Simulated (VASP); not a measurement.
# InAs (zincblende type) (F-43m) in VASP: a series of runs

The runs below take InAs (zincblende type) through single point, with PBEsol.

Program: VASP 6.6.1. These are calculated values, not measurements. Logs are shortened: lines on timing, memory, paths and dates and some standing lists are left out, and cuts for length are marked.

**1. The cell of the first run**

It takes space group F-43m (No. 216, cubic). The conventional cell has a = 6.088 Å, b = 6.088 Å, c = 6.088 Å, α = 90.00°, β = 90.00°, γ = 90.00°. In (site symmetry -43m) has 4 As at 2.64 Å within 3.5 Å. Within 3.5 Å of As (site symmetry -43m) lie 4 In at 2.64 Å.

**2. Single point, PBEsol (28.20 Å³/atom)**

File INCAR:

```
  PREC = Accurate
  ENCUT = 500
  EDIFF = 1E-6
  ISMEAR = -1
  SIGMA = 0.08
  LREAL = F
  LASPH = T
  NELM = 120
  ALGO = Normal
  ISIF = 2
  LWAVE = F
  LCHARG = T
  GGA = PS
  LELF = T
  LVHAR = T
  NBANDS = 16
  GGA_COMPAT = F
```

File KPOINTS:

```
Automatic mesh
0
Gamma
  11 11 11
```

File POSCAR:

```
InAs
1.0
    0.0000000000      3.0437501468      3.0437501468
    3.0437501468      0.0000000000      3.0437501468
    3.0437501468      3.0437501468      0.0000000000
In As
1 1
Direct
    0.0000000000      0.0000000000      0.0000000000
    0.2500000000      0.2500000000      0.2500000000
```

Potentials or basis: VASP PAW PBE potentials, release 64 (In_d, As).

Started as:

```console
> cat potpaw_PBE.64/In_d/POTCAR potpaw_PBE.64/As/POTCAR > POTCAR
> mpirun -np 1 vasp_std > vasp.out
```

OUTCAR:

```text
PREC = Accurate
   ENCUT = 500
   EDIFF = 1E-6
   ISMEAR = -1
   LREAL = F
   LASPH = T
   NELM = 120
   ISIF = 2
   GGA = PS

 ion  position               nearest neighbor table
   1  0.000  0.000  0.000-   2 2.64   2 2.64   2 2.64   2 2.64
   2  0.250  0.250  0.250-   1 2.64   1 2.64   1 2.64   1 2.64

  LATTYP: Found a face centered cubic cell.
 ALAT       =     6.0875002936

  Lattice vectors:

 A1 = (   0.0000000000,   3.0437501468,   3.0437501468)
 A2 = (   3.0437501468,   0.0000000000,   3.0437501468)
 A3 = (   3.0437501468,   3.0437501468,   0.0000000000)

Analysis of symmetry for initial positions (statically):
=====================================================================
 Subroutine PRICEL returns:
 Original cell was already a primitive cell.

 Routine SETGRP: Setting up the symmetry group for a
 face centered cubic supercell.

 Subroutine GETGRP returns: Found 24 space group operations
 (whereof 24 operations were pure point group operations)
 out of a pool of 48 trial point group operations.

The static configuration has the point symmetry T_d .

Analysis of symmetry for dynamics (positions and initial velocities):
=====================================================================
 Subroutine PRICEL returns:
 Original cell was already a primitive cell.

 Routine SETGRP: Setting up the symmetry group for a
 face centered cubic supercell.

 Subroutine GETGRP returns: Found 24 space group operations
 (whereof 24 operations were pure point group operations)
 out of a pool of 48 trial point group operations.

The dynamic configuration has the point symmetry T_d .

 Subroutine INISYM returns: Found 24 space group operations
 (whereof 24 operations are pure point group operations),
 and found     1 'primitive' translations

----------------------------------------------------------------------------------------

                                     Primitive cell

  volume of cell :      56.3971

  direct lattice vectors                    reciprocal lattice vectors
     0.000000000  3.043750147  3.043750147    -0.164271039  0.164271039  0.164271039
     3.043750147  0.000000000  3.043750147     0.164271039 -0.164271039  0.164271039
     3.043750147  3.043750147  0.000000000     0.164271039  0.164271039 -0.164271039

  length of vectors
     4.304512738  4.304512738  4.304512738     0.284525786  0.284525786  0.284525786

  position of ions in fractional coordinates (direct lattice)
     0.000000000  0.000000000  0.000000000
     0.250000000  0.250000000  0.250000000

  ion indices of the primitive-cell ions
   primitive index   ion index
                 1           1
                 2           2

----------------------------------------------------------------------------------------

 KPOINTS: Automatic mesh

Automatic generation of k-mesh.
 Grid dimensions read from file:
 generate k-points for:   11   11   11

 Generating k-lattice:

  Cartesian coordinates                     Fractional coordinates (reciprocal lattice)
    -0.014933731  0.014933731  0.014933731     0.090909091  0.000000000  0.000000000
     0.014933731 -0.014933731  0.014933731     0.000000000  0.090909091  0.000000000
     0.014933731  0.014933731 -0.014933731     0.000000000  0.000000000  0.090909091

  Length of vectors
     0.025865981  0.025865981  0.025865981

  Shift w.r.t. Gamma in fractional coordinates (k-lattice)
     0.000000000  0.000000000  0.000000000

 Subroutine IBZKPT returns following result:
 ===========================================

 Found     56 irreducible k-points:

 Following reciprocal coordinates:
            Coordinates               Weight
  0.000000  0.000000  0.000000      1.000000
  0.090909  0.000000  0.000000      8.000000
  0.181818  0.000000  0.000000      8.000000
  0.272727  0.000000  0.000000      8.000000
  0.363636  0.000000  0.000000      8.000000
  0.454545  0.000000  0.000000      8.000000
[... 16 lines left out ...]
 -0.272727  0.181818  0.000000     24.000000
 -0.181818  0.181818  0.000000     12.000000
 [... further k-points ...]
   k-points           NKPTS =     56   k-points in BZ     NKDIM =     56   number of bands    NBANDS=     16
   number of dos      NEDOS =    301   number of ions     NIONS =      2
   total plane-waves  NPLWV =  32768
   dimension x,y,z NGX =    32 NGY =   32 NGZ =   32
   dimension x,y,z NGXF=    64 NGYF=   64 NGZF=   64
   ions per type =               1   1
   NGX,Y,Z   is equivalent  to a cutoff of  12.36, 12.36, 12.36 a.u.
   NGXF,Y,Z  is equivalent  to a cutoff of  24.72, 24.72, 24.72 a.u.
 SYSTEM =  unknown system
   PREC   = accura    normal or accurate (medium, high low for compatibility)
   ISTART =      0    job   : 0-new  1-cont  2-samecut
   ICHARG =      2    charge: 1-file 2-atom 10-const
   ISPIN  =      1    spin polarized calculation?
   LNONCOLLINEAR =      F non collinear calculations
   LSORBIT =      F    spin-orbit coupling
   LASPH  =      T    aspherical Exc in radial PAW
   ENCUT  =  500.0 eV  36.75 Ry    6.06 a.u.   7.85  7.85  7.85*2*pi/ulx,y,z
   NELM   =    120;   NELMIN=  2; NELMDL= -5     # of ELM steps
   EDIFF  = 0.1E-05   stopping-criterion for ELM
   LREAL  =      F    real-space projection
   EDIFFG = 0.1E-04   stopping-criterion for IOM
   NSW    =      0    number of steps for IOM
   IBRION =     -1    ionic relax: 0-MD 1-quasi-New 2-CG
   NFREE  =      0    steps in history (QN), initial steepest desc. (CG)
   ISIF   =      2    stress and relaxation
   ISYM   =      2    0-nonsym 1-usesym 2-fastsym
   POTIM  = 0.5000    time-step for ionic-motion
   TEBEG  =    0.0;   TEEND  =   0.0 temperature during run
   PSTRESS=    0.0 pullay stress
   NELECT =      18.0000    total number of electrons
   NUPDOWN=      -1.0000    fix difference up-down
   EMIN   =  10.00;   EMAX   =-10.00  energy-range for DOS
   EFERMI =   0.00;   METHOD = LEGACY
   ISMEAR =    -1;   SIGMA  =   0.08  broadening in eV -4-tet -1-fermi 0-gaus
   EFERMI_NEDOS =   21; number of points for ismear=-14 and -15
   IALGO  =     38    algorithm
   IMIX   =      4    mixing-type and parameters
     AMIX     =   0.40;   BMIX     =  1.00
     AMIX_MAG =   1.60;   BMIX_MAG =  1.00
  volume/ion in A,a.u.               =      28.20       190.29
  Fermi-wavevector in a.u.,A,eV,Ry     =   1.118785  2.114197 17.030141  1.251680
  Thomas-Fermi vector in A             =   2.255419
   LORBIT       =      0    0 simple, 1 ext, 2 COOP (PROOUT), +10 PAW based schemes
   GGA     = PS    functional components
   LHFCALC =     F    Hartree Fock is set to
   AEXX    =    0.0000 exact exchange contribution
   IVDW    =     0    specifies the selected vdW correction
   LEPSILON=     F    determine dielectric tensor
   LRPA    =     F    only Hartree local field effects (RPA)
 non-spin polarized calculation
  energy-cutoff  :      500.00
  volume of cell :       56.40
 maximum number of plane-waves:      1459
   NGX = 15   NGY = 15   NGZ = 15

 number of electron      17.9999992 magnetization

 Free energy of the ion-electron system (eV)
  ---------------------------------------------------
  ext. energy  EPLUGINS =         0.00000000
  ---------------------------------------------------
  free energy    TOTEN  =        -8.49068622 eV

  energy without entropy =       -8.49011217  energy(sigma->0) =       -8.49039919

 E-fermi :   4.3595     XC(G=0):  -9.1974

 val. band max:        4.1720860214   @ k =   0.0000   0.0000   0.0000
 cond. band min:       4.9453211931   @ k =   0.0909   0.0000   0.0000
 fundamental gap:      0.7732351717
 Fermi energy:         4.3594582092

 k-point     1 :       0.0000    0.0000    0.0000
  band No.  band energies     occupation
      1     -10.1195      2.00000
      2     -10.1195      2.00000
      3     -10.1195      2.00000
      4      -9.9997      2.00000
      5      -9.9997      2.00000
      6      -7.5900      2.00000
[... 8 lines left out ...]
     15      13.7860      0.00000
     16      13.7860      0.00000

 k-point     2 :       0.0909    0.0000    0.0000
  band No.  band energies     occupation
      1     -10.1300      2.00000
      2     -10.1165      2.00000
      3     -10.1165      2.00000
      4      -9.9998      2.00000
      5      -9.9998      2.00000
      6      -7.5060      2.00000
[... 8 lines left out ...]
     15      13.1302      0.00000
     16      13.1302      0.00000

 k-point     3 :       0.1818    0.0000    0.0000
  band No.  band energies     occupation
      1     -10.1569      2.00000
      2     -10.1088      2.00000
      3     -10.1088      2.00000
      4      -9.9996      2.00000
      5      -9.9996      2.00000
      6      -7.2655      2.00000
[... 8 lines left out ...]
     15      12.6378      0.00000
     16      12.6378      0.00000

 k-point     4 :       0.2727    0.0000    0.0000
  band No.  band energies     occupation
      1     -10.1902      2.00000
      2     -10.0999      2.00000
      3     -10.0999      2.00000
      4      -9.9980      2.00000
      5      -9.9980      2.00000
      6      -6.9050      2.00000
[... 8 lines left out ...]
     15      12.7302      0.00000
     16      12.7302      0.00000
[... 324 lines left out ...]
 k-point    22 :      -0.3636    0.1818    0.0000
  band No.  band energies     occupation
      1     -10.2427      2.00000
      2     -10.0835      2.00000
      3     -10.0786      2.00000
      4      -9.9980      2.00000
      5      -9.9970      2.00000
      6      -6.0868      2.00000
[... 8 lines left out ...]
     15      13.1170      0.00000
     16      14.4362      0.00000

 k-point    23 :      -0.2727    0.1818    0.0000
  band No.  band energies     occupation
      1     -10.2253      2.00000
      2     -10.0866      2.00000
      3     -10.0862      2.00000
      4     -10.0020      2.00000
      5      -9.9955      2.00000
      6      -6.4118      2.00000
[... 8 lines left out ...]
     15      13.7513      0.00000
     16      15.0957      0.00000

 k-point    24 :      -0.1818    0.1818    0.0000
  band No.  band energies     occupation
      1     -10.2010      2.00000
      2     -10.0962      2.00000
      3     -10.0920      2.00000
      4     -10.0038      2.00000
      5      -9.9952      2.00000
      6      -6.7843      2.00000
[... 8 lines left out ...]
     15      13.4642      0.00000
     16      14.2767      0.00000

 [... further k-points ...]

------------------------ aborting loop because EDIFF is reached ----------------------------------------

  FORCE on cell =-STRESS in cart. coord.  units (eV):
  Direction    XX          YY          ZZ          XY          YZ          ZX
  --------------------------------------------------------------------------------------
  -------------------------------------------------------------------------------------
  Total        0.0266653      0.0266653      0.0266653      0.0000000      0.0000000     -0.0000000
  in kB        0.7575297      0.7575297      0.7575297      0.0000000      0.0000000     -0.0000000
  external PRESSURE =       0.7575297 kB  Pullay stress =       0.0000000 kB

 VOLUME and BASIS-vectors are now :
 -----------------------------------------------------------------------------
  energy-cutoff  :      500.00
  volume of cell :       56.40
      direct lattice vectors                 reciprocal lattice vectors
     0.000000000  3.043750147  3.043750147    -0.164271039  0.164271039  0.164271039
     3.043750147  0.000000000  3.043750147     0.164271039 -0.164271039  0.164271039
     3.043750147  3.043750147  0.000000000     0.164271039  0.164271039 -0.164271039

 POSITION                                       TOTAL-FORCE (eV/Angst)
 -----------------------------------------------------------------------------------
      0.00000      0.00000      0.00000         0.000000      0.000000      0.000000
      1.52188      1.52188      1.52188        -0.000000     -0.000000     -0.000000
 -----------------------------------------------------------------------------------
    total drift:                               -0.000000     -0.000000     -0.000000

  FREE ENERGIE OF THE ION-ELECTRON SYSTEM (eV)
  ---------------------------------------------------
  free  energy   TOTEN  =        -8.4906862165 eV

  energy  without entropy=       -8.4901121684  energy(sigma->0) =       -8.49039919
```

It took 43 s on 1 thread of Intel Xeon 8481C, shared host; peak memory 0.2 GiB.

What came out:

| Item | Value |
| --- | --- |
| Free energy | -8.4907 eV |
| Pressure | 0.1 GPa |
| Band gap on the k mesh | zero (filled and empty bands touch) |

Caveat: semilocal functionals underestimate gaps, and a narrow one can read as zero; the PAW data sets were made with another functional, which shifts forces and pressure a little; spin-orbit coupling is left out, which moves the levels of the heavy elements.

**3. Single point, PBEsol (26.51 Å³/atom)**

This run uses another cell than the first one, of 26.51 Å³/atom.

File INCAR:

```
PREC = Accurate
ENCUT = 500
EDIFF = 1E-6
ISMEAR = -1
SIGMA = 0.08
LREAL = False
LASPH = True
NELM = 120
ALGO = Normal
ISIF = 2
LWAVE = False
LCHARG = False
GGA = PS
NBANDS = 16
GGA_COMPAT = False
```

File KPOINTS:

```
regular mesh
0
Gamma
  11 11 11
```

File POSCAR:

```
InAs
1.0
    0.0000000000      2.9816153622      2.9816153622
    2.9816153622      0.0000000000      2.9816153622
    2.9816153622      2.9816153622      0.0000000000
In As
1 1
Direct
    0.0000000000      0.0000000000      0.0000000000
    0.2500000000      0.2500000000      0.2500000000
```

Potentials or basis: VASP PAW PBE potentials, release 64 (In_d, As).

Started as:

```console
> cat potpaw_PBE.64/In_d/POTCAR potpaw_PBE.64/As/POTCAR > POTCAR
> mpirun -np 1 vasp_std > vasp.out
```

Wall time 24 s (1 thread of Intel Xeon 8481C, shared host); peak memory 0.2 GiB.

It converged, with:

```yaml
Free_energy: -8.4483 eV
Pressure: 4.1 GPa
Band_gap_on_the_k_mesh: zero (filled and empty bands touch)
```

Levels at points of the mesh, in eV from the Fermi level:
```
           k point  band 7  band 8  band 9  band 10  band 11  band 12
(0.00, 0.00, 0.00)   -0.25   -0.18   -0.18    -0.18     3.69     3.69
```

Caveat: the cell stands under pressure; semilocal functionals underestimate gaps, and a narrow one can read as zero; the PAW data sets were made with another functional, which shifts forces and pressure a little; spin-orbit coupling is left out, which moves the levels of the heavy elements.

The gap in the log of VASP goes by the Fermi energy; the results here count the filled bands.